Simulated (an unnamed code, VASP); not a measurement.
C: VASP beside the unnamed code

```
CELL_PARAMETERS angstrom
4.25517 0.00000 0.00000
0.00000 4.25517 0.00000
0.00000 0.00000 1.28229
ATOMIC_POSITIONS crystal
C 0.50000 0.50000 0.50000
```

Alike in both runs: task relaxation of cell and atoms; functional PBEsol-based screened hybrid with a share of 0.25 of exact exchange and HFSCREEN = 0.207; k mesh 3 × 3 × 10; occupations fermi-dirac, width 0.05 eV; no spin polarisation.

|  | VASP | unnamed code |
| --- | --- | --- |
| version | VASP 6.6.1 | unnamed code |
| potentials or method | VASP PAW PBE potentials, release 64 (C) | unnamed-code PAW |
| plane-wave cutoff (eV) | 600 | 420 |
| valence electrons in the cell | 4 | 4 |

The unnamed code gave:

| Property | Result |
| --- | --- |
| relaxed volume (Å³/atom) | 23.00 |
| relaxed length of the cell vector where the two differ most in proportion (Å) | 4.258 |

Question: What did VASP give for the same quantities?

Answer: Relaxed volume (Å³/atom): 19.54; relaxed length of the cell vector where the two differ most in proportion (Å): 3.924.

VASP's potentials were made for PBE, not for PBEsol-based screened hybrid. One of these differences is far larger than is usual between the two programs; its cause wasn't traced.

The k mesh is coarse, so the values compare programs but aren't converged. Noted on VASP's run: the volume moved by over 15 %. Noted on the unnamed code's run: odd divisions of the mesh miss points on the zone boundary, where band edges often lie, so the gap on the mesh can be too wide; the plane-wave basis is chosen anew once the cell has moved, so the energies of steps on either side of that aren't comparable.

Time and hardware:

- unnamed code: 24 s of wall time on 1 NVIDIA H100 GPU, with 2 threads of an AMD EPYC 7R13 (Zen 3).

Each time is that of a single run on a host shared with other jobs, which can slow it. The unnamed code's time covers its whole relaxation, of 5 steps. The unnamed code was a development build.
